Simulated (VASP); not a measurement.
Set up this calculation in VASP 6.6.1, as the native input.

* Task: single point
* Functional: PBEsol
* Potentials or basis: VASP PAW PBE potentials, release 64 (B, P)
* Cutoff: 520 eV
* k mesh: 12 × 12 × 12
* Occupations: gaussian, width 0.05 eV
* Spin: no spin polarisation
* Dipole correction: no
* Further INCAR settings: ALGO = Normal; EDIFF = 1e-06; NBANDS = 11

The structure of BP lies in POSCAR:

```
BP
1.0
    0.0000000000      2.2600546357      2.2600546357
    2.2600546357      0.0000000000      2.2600546357
    2.2600546357      2.2600546357      0.0000000000
B P
1 1
Direct
    0.0110616795     -0.0110616795      0.0110616795
    0.7500000000      0.7500000000      0.7500000000
```

This cell differs from its parent crystal: atom 1 (B) moved 0.05 Å along y.

These files were run (other wordings do the same):

INCAR

```
SYSTEM = BP
PREC     = Accurate       ! precision mode
ENCUT    = 520            ! plane-wave cutoff, eV
EDIFF    = 1E-6           ! SCF threshold, eV
ISMEAR   = 0              ! smearing method
SIGMA    = 0.05           ! smearing width, eV
LREAL    = .False.        ! projectors in reciprocal space
LASPH    = .True.         ! aspherical terms in the spheres
NELM     = 80             ! most SCF steps
ALGO     = Normal         ! electronic algorithm
ISIF     = 2              ! what is computed and relaxed
LWAVE    = .False.        ! write WAVECAR
LCHARG   = .False.        ! write CHGCAR
GGA      = PS             ! functional
NBANDS   = 11             ! bands
```

KPOINTS

```
regular mesh
0
Gamma
  12 12 12
  0 0 0
```

Potentials or basis: VASP PAW PBE potentials, release 64 (B, P).

Command:

```sh
$ cat potpaw_PBE.64/B/POTCAR potpaw_PBE.64/P/POTCAR > POTCAR
$ mpirun -np 1 vasp_std > vasp.out
```

Results of the run:

```yaml
Pressure: 0.3 GPa
Largest_force: 0.965 eV/Å
Band_gap_on_the_k_mesh: 0.70 eV, indirect (least direct gap 2.73 eV)
```

Caveat: the cell differs from its parent crystal (atom 1 (B) moved 0.05 Å along y); the PAW data sets were made with another functional, which shifts forces and pressure a little.

Run time: 28 s on 1 thread of Intel Xeon 6975P-C, with other jobs on the host, peak memory 0.19 GiB.
